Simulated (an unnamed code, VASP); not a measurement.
# SiO2 in VASP and in the unnamed code

```xyz
6
Lattice="-2.3886 2.4146 3.7698 2.3705 -2.3479 3.7160 2.4211 2.3804 -3.7274" Properties=species:S:1:pos:R:3 pbc="T T T"
Si    0.0664   -0.0708   -0.1214
Si    0.2564    2.3573    1.8066
O     1.2982    2.8148    2.7908
O     0.5549    1.2004    0.8963
O    -1.1354    1.8266    2.7134
O    -0.4993    3.6193    0.9951
```

Change from the starting cell: kmesh displaced: [2, 2, 2] Gamma-centred.

Alike in both runs: task single point; functional PBEsol; k mesh 2 × 2 × 2; occupations gaussian, width 0.02 eV; no spin polarisation.

|  | VASP | unnamed code |
| --- | --- | --- |
| version | VASP 6.6.1 | unnamed code |
| potentials or method | VASP PAW PBE potentials, release 64 (Si, O), cutoff 520 eV | scalar-relativistic, plane waves, PAW |
| valence electrons in the cell | 32 | 32 |

The unnamed code gave:

| Quantity | Value |
| --- | --- |
| gap on the k mesh at the Fermi level (eV) | 5.60 |
| least direct gap on the mesh (eV) | 5.60 |
| pressure (GPa) | 9.1 |
| traceless stress, the component that is largest in VASP (GPa) | 12.65 |
| rms of the force components (eV/Å) | 2.893 |

Task: Estimate VASP's values.

Result: gap on the k mesh at the Fermi level (eV): 5.60; least direct gap on the mesh (eV): 5.60; pressure (GPa): 9.6; traceless stress, the component that is largest in VASP (GPa): 12.69; rms of the force components (eV/Å): 2.925.

VASP's potentials were made for PBE, not for PBEsol. Atom by atom the forces differ by 0.049 eV/Å (rms over components).

The k mesh is coarse, so the values compare programs but aren't converged.

Time and hardware:

- unnamed code: 1.7 s of wall time on 1 thread of an Arm Neoverse V1, started by `dft run input.yaml --threads 1 --pin off --max-ram 2560MiB --backend cpu --events-out ev --progress --plain --runs-dir out`.

Each run was timed once on a host shared with other jobs, which can slow it. A time includes anything else that the run computed. The unnamed code was a development build. These times show the scale of the cost.
